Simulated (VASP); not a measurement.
# SmZn3I2 (Immm) in VASP: single point with PBE

Aim: the single point of SmZn3I2 with PBE.

Program: VASP 6.6.1. These are calculated values, not measurements. Logs are shortened: lines on timing, memory, paths and dates and some standing lists are left out, and cuts for length are marked.

## 1. The cell of the first run

Symmetry: Immm, No. 71, orthorhombic system. Conventional cell: a = 5.553 Å, b = 6.672 Å, c = 11.033 Å, α = 90.00°, β = 90.00°, γ = 90.00°. Within 4.0 Å of Sm (site symmetry mmm) lie 2 Zn at 3.07 Å and 4 I at 3.32 Å. Zn (site symmetry mm2) has 1 Zn at 2.44 Å and 2 I at 3.05 Å and 1 Sm at 3.07 Å within 3.2 Å. Zn (site symmetry mmm) has 2 Zn at 2.44 Å within 3.2 Å. Within 4.0 Å of I (site symmetry mm2) lie 6 Zn at 3.05 to 3.80 Å and 2 Sm at 3.32 Å and 1 I at 3.63 Å.

The cell was built from a structure type or drawn by symmetry, and may not be a known phase.

## 2. Single point, PBE

Input file INCAR:

```
PREC = Accurate
ENCUT = 500
EDIFF = 1E-6
ISMEAR = 0
SIGMA = 0.2
LREAL = F
LASPH = T
NELM = 200
ALGO = Normal
ISIF = 2
LWAVE = F
LCHARG = F
GGA = PE
NBANDS = 40
GGA_COMPAT = F
LMAXMIX = 6
```

Input file KPOINTS:

```
Automatic mesh
0
Gamma
  4 4 4
```

Input file POSCAR:

```
SmZn3I2
1.0
   -2.7765090756      3.3360445894      5.5165379373
    2.7765090756     -3.3360445894      5.5165379373
    2.7765090756      3.3360445894     -5.5165379373
Sm Zn I
1 3 2
Direct
    0.0000000000      0.5000000000      0.5000000000
    0.7213256306      0.2213256306      0.5000000000
    0.2786743694      0.7786743694      0.5000000000
    0.5000000000      0.0000000000      0.5000000000
    0.8354942304      0.8354942304      0.0000000000
    0.1645057696      0.1645057696      0.0000000000
```

Potentials or basis: VASP PAW PBE potentials, release 64 (Sm_3, Zn, I), 4f in core.

Command:

```sh
$ cat potpaw_PBE.64/Sm_3/POTCAR potpaw_PBE.64/Zn/POTCAR potpaw_PBE.64/I/POTCAR > POTCAR
$ mpirun -np 1 vasp_std > vasp.out
```

OUTCAR:

```text
PREC = Accurate
   ENCUT = 500
   EDIFF = 1E-6
   ISMEAR = 0
   LREAL = F
   LASPH = T
   NELM = 200
   ISIF = 2
   GGA = PE

 ion  position               nearest neighbor table
   1  0.000  0.500  0.500-   2 3.07   3 3.07   6 3.32   5 3.32   6 3.32   5 3.32
   2  0.721  0.221  0.500-   4 2.44   5 3.05   5 3.05   1 3.07
   3  0.279  0.779  0.500-   4 2.44   6 3.05   6 3.05   1 3.07
   4  0.500  0.000  0.500-   2 2.44   3 2.44
   5  0.835  0.835  0.000-   2 3.05   2 3.05   1 3.32   1 3.32
   6  0.165  0.165  0.000-   3 3.05   3 3.05   1 3.32   1 3.32

  LATTYP: Found a body centered orthorhombic cell.
 ALAT       =     5.5530181512
 B/A-ratio  =     1.2015248280
 C/A-ratio  =     1.9868611220

  Lattice vectors:

 A1 = (  -2.7765090756,   3.3360445894,   5.5165379373)
 A2 = (   2.7765090756,  -3.3360445894,   5.5165379373)
 A3 = (   2.7765090756,   3.3360445894,  -5.5165379373)

Analysis of symmetry for initial positions (statically):
=====================================================================
 Subroutine PRICEL returns:
 Original cell was already a primitive cell.

 Routine SETGRP: Setting up the symmetry group for a
 body centered orthorhombic supercell.

 Subroutine GETGRP returns: Found  8 space group operations
 (whereof  8 operations were pure point group operations)
 out of a pool of  8 trial point group operations.

The static configuration has the point symmetry D_2h.

Analysis of symmetry for dynamics (positions and initial velocities):
=====================================================================
 Subroutine PRICEL returns:
 Original cell was already a primitive cell.

 Routine SETGRP: Setting up the symmetry group for a
 body centered orthorhombic supercell.

 Subroutine GETGRP returns: Found  8 space group operations
 (whereof  8 operations were pure point group operations)
 out of a pool of  8 trial point group operations.

The dynamic configuration has the point symmetry D_2h.

 Subroutine INISYM returns: Found  8 space group operations
 (whereof  8 operations are pure point group operations),
 and found     1 'primitive' translations

----------------------------------------------------------------------------------------

                                     Primitive cell

  volume of cell :     204.3890

  direct lattice vectors                    reciprocal lattice vectors
    -2.776509076  3.336044589  5.516537937     0.000000000  0.149878093  0.090636556
[... 91 lines left out ...]
   IBRION =     -1    ionic relax: 0-MD 1-quasi-New 2-CG
   NFREE  =      0    steps in history (QN), initial steepest desc. (CG)
   ISIF   =      2    stress and relaxation
   ISYM   =      2    0-nonsym 1-usesym 2-fastsym
   POTIM  = 0.5000    time-step for ionic-motion
   TEBEG  =    0.0;   TEEND  =   0.0 temperature during run
   PSTRESS=    0.0 pullay stress
   NELECT =      61.0000    total number of electrons
   NUPDOWN=      -1.0000    fix difference up-down
   EMIN   =  10.00;   EMAX   =-10.00  energy-range for DOS
   EFERMI =   0.00;   METHOD = LEGACY
   ISMEAR =     0;   SIGMA  =   0.20  broadening in eV -4-tet -1-fermi 0-gaus
   EFERMI_NEDOS =   21; number of points for ismear=-14 and -15
   IALGO  =     38    algorithm
   IMIX   =      4    mixing-type and parameters
     AMIX     =   0.40;   BMIX     =  1.00
     AMIX_MAG =   1.60;   BMIX_MAG =  1.00
  volume/ion in A,a.u.               =      34.06       229.88
  Fermi-wavevector in a.u.,A,eV,Ry     =   1.094038  2.067431 16.285063  1.196918
  Thomas-Fermi vector in A             =   2.230335
   LORBIT       =      0    0 simple, 1 ext, 2 COOP (PROOUT), +10 PAW based schemes
   GGA     = PE    functional components
   LHFCALC =     F    Hartree Fock is set to
   AEXX    =    0.0000 exact exchange contribution
   IVDW    =     0    specifies the selected vdW correction
   LEPSILON=     F    determine dielectric tensor
   LRPA    =     F    only Hartree local field effects (RPA)
 non-spin polarized calculation
 Gauss-broadening in eV      SIGMA  =   0.20
  energy-cutoff  :      500.00
  volume of cell :      204.39
 maximum number of plane-waves:      5208
 NGX is ok and might be reduce to    54
   NGX = 25   NGY = 25   NGZ = 25

 number of electron      60.9999994 magnetization

 Free energy of the ion-electron system (eV)
  ---------------------------------------------------
  ext. energy  EPLUGINS =         0.00000000
  ---------------------------------------------------
  free energy    TOTEN  =       -10.77456255 eV

  energy without entropy =      -10.69104070  energy(sigma->0) =      -10.73280163

 E-fermi :   2.6994     XC(G=0):  -8.4178

 val. band max:        2.6925271320   @ k =   0.5000   0.5000   0.0000
 cond. band min:       2.7217032268   @ k =   0.5000   0.2500   0.0000
 fundamental gap:      0.0291760948
 Fermi energy:         2.6993841193

 k-point     1 :       0.0000    0.0000    0.0000
  band No.  band energies     occupation
      1     -40.0924      2.00000
      2     -19.6301      2.00000
      3     -19.3762      2.00000
      4     -19.2986      2.00000
      5     -11.3230      2.00000
      6     -10.7494      2.00000
[... 763 lines left out ...]
     39       6.0600      0.00000
     40       6.6524      0.00000

------------------------ aborting loop because EDIFF is reached ----------------------------------------

  FORCE on cell =-STRESS in cart. coord.  units (eV):
  Direction    XX          YY          ZZ          XY          YZ          ZX
  --------------------------------------------------------------------------------------
  -------------------------------------------------------------------------------------
  Total        0.1147690      0.2101714      1.1965138      0.0000000      0.0000000      0.0000000
  in kB        0.8996588      1.6475046      9.3793066      0.0000000      0.0000000      0.0000000
  external PRESSURE =       3.9754900 kB  Pullay stress =       0.0000000 kB

 VOLUME and BASIS-vectors are now :
 -----------------------------------------------------------------------------
  energy-cutoff  :      500.00
  volume of cell :      204.39
      direct lattice vectors                 reciprocal lattice vectors
    -2.776509076  3.336044589  5.516537937     0.000000000  0.149878093  0.090636556
     2.776509076 -3.336044589  5.516537937     0.180082249  0.000000000  0.090636556
     2.776509076  3.336044589 -5.516537937     0.180082249  0.149878093  0.000000000

 POSITION                                       TOTAL-FORCE (eV/Angst)
 -----------------------------------------------------------------------------------
      2.77651      0.00000      0.00000         0.000000      0.000000     -0.000000
      0.00000      3.33604      2.44190        -0.000000     -0.000000      0.004544
      2.77651     -0.00000      3.07464        -0.000000     -0.000000     -0.004544
      0.00000      3.33604      0.00000         0.000000      0.000000     -0.000000
      0.00000      0.00000      9.21807         0.000000      0.000000     -0.003044
      0.00000      0.00000      1.81500        -0.000000      0.000000      0.003044
 -----------------------------------------------------------------------------------
    total drift:                               -0.000000     -0.000000      0.000000

  FREE ENERGIE OF THE ION-ELECTRON SYSTEM (eV)
  ---------------------------------------------------
  free  energy   TOTEN  =       -10.7745625534 eV

  energy  without entropy=      -10.6910407016  energy(sigma->0) =      -10.73280163
```

OSZICAR:

```text
N       E                     dE             d eps       ncg     rms          rms(c)
DAV:   1     0.448250451219E+03    0.44825E+03   -0.26475E+04  1440   0.150E+03
DAV:   2     0.298701247281E+02   -0.41838E+03   -0.40444E+03  1472   0.368E+02
DAV:   3    -0.967065665404E+01   -0.39541E+02   -0.38451E+02  1744   0.114E+02
DAV:   4    -0.110071615581E+02   -0.13365E+01   -0.13297E+01  1688   0.188E+01
DAV:   5    -0.110384373944E+02   -0.31276E-01   -0.31268E-01  1832   0.265E+00    0.843E+00
DAV:   6    -0.107980452673E+02    0.24039E+00   -0.61839E-01  1808   0.107E+01    0.495E+00
DAV:   7    -0.107714551407E+02    0.26590E-01   -0.27177E-01  1640   0.349E+00    0.114E+00
DAV:   8    -0.107737904574E+02   -0.23353E-02   -0.27094E-02  1640   0.351E+00    0.398E-01
DAV:   9    -0.107741011602E+02   -0.31070E-03   -0.43496E-03  1984   0.854E-01    0.179E-01
DAV:  10    -0.107744800199E+02   -0.37886E-03   -0.12659E-03  1600   0.202E-01    0.599E-02
DAV:  11    -0.107745331073E+02   -0.53087E-04   -0.11253E-04  1632   0.997E-02    0.328E-02
DAV:  12    -0.107745624974E+02   -0.29390E-04   -0.64780E-05  1576   0.184E-01    0.113E-02
DAV:  13    -0.107745618926E+02    0.60481E-06   -0.12974E-05  1752   0.969E-02    0.382E-03
DAV:  14    -0.107745625534E+02   -0.66077E-06   -0.44157E-06  1496   0.447E-02
   1 F= -.10774563E+02 E0= -.10732802E+02  d E =-.835219E-01
```

It took 2.2 min on 1 thread of AMD EPYC 9R45 (Zen 5), shared host; peak memory 0.42 GiB.

Results:

```
Free energy            : -10.7746 eV
Pressure               : 0.4 GPa
Largest force          : 0.005 eV/Å
Band gap on the k mesh : zero (an odd number of electrons rules out a gap without spin polarisation)
```

Forces in eV/Å, atoms in the order of the input:
```
Sm   0.000  0.000  0.000
Zn   0.000  0.000  0.005
Zn   0.000  0.000 -0.005
Zn   0.000  0.000  0.000
I    0.000  0.000 -0.003
I    0.000  0.000  0.003
```

Stress tensor (GPa, compression positive):
```
0.09 0.00 0.00
0.00 0.16 0.00
0.00 0.00 0.94
```

Caveat: spin-orbit coupling is left out, which moves the levels of the heavy elements; the 4f electrons are frozen in the core, so they carry no moment and show no levels; an odd number of electrons without spin polarisation forces a metal; a magnetic or distorted state may lie lower; the run has no spin polarisation.
